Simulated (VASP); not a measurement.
The system is KCl.

```
CELL_PARAMETERS angstrom
3.77117 0.00000 0.00000
0.00000 3.77117 0.00000
0.00000 0.00000 3.77117
ATOMIC_POSITIONS crystal
K 0.00000 0.00000 0.00000
Cl 0.50000 0.50000 0.50000
```

Base run:

```yaml
Program: VASP 6.6.1
Functional: PBEsol
Potentials_or_basis: VASP PAW PBE potentials, release 64 (K_sv, Cl)
Cutoff: 500 eV
k_mesh: 6 × 6 × 6
Occupations: gaussian, width 0.01 eV
Spin: no spin polarisation
```

Its results: band gap on the k mesh 4.84 eV (least direct gap 5.06 eV); pressure -0.5 GPa.

After a change of settings the same cell gave: band gap on the k mesh 5.04 eV (least direct gap 5.24 eV); pressure -0.5 GPa. Which change was it?
A. functional from PBEsol to HSE06; cutoff from 500 eV to 400 eV; k mesh from 6 × 6 × 6 to 2 × 2 × 2
B. functional from PBEsol to PBE-based global hybrid with 15 % exact exchange; cutoff from 500 eV to 400 eV; k mesh from 6 × 6 × 6 to 4 × 4 × 4
C. k mesh from 6 × 6 × 6, through Γ to 6 × 6 × 6, shifted; further incar settings from ALGO = Normal; EDIFF = 1e-06; NBANDS = 15 to ALGO = Normal; EDIFF = 1e-06; NBANDS = 15; ISYM = 0
D. functional from PBEsol to PBE-based screened hybrid with 20 % exact exchange; cutoff from 500 eV to 400 eV; k mesh from 6 × 6 × 6 to 4 × 4 × 4

C.

Caveats: the structure was generated, so it needn't be the stable form of KCl; the PAW data sets were made with another functional, which shifts forces and pressure a little; a shifted mesh leaves out Γ, where band edges can lie (at least some runs).

Run times: 6 timed runs behind this (inputs of 2 atoms) took 3.5 s to 3.1 min of wall time each (median 68 s), on one MPI rank of Intel Xeon Platinum 8488C (Sapphire Rapids). For example: PBE single point, 3.5 s; HSE06 single point, 18 s; PBEsol single point (2 runs), 11 s to 2 min each. Launch command: `mpirun -np 1 vasp_std > vasp.out`. The times give a sense of scale, and aren't a controlled comparison. The hosts were shared with other jobs.
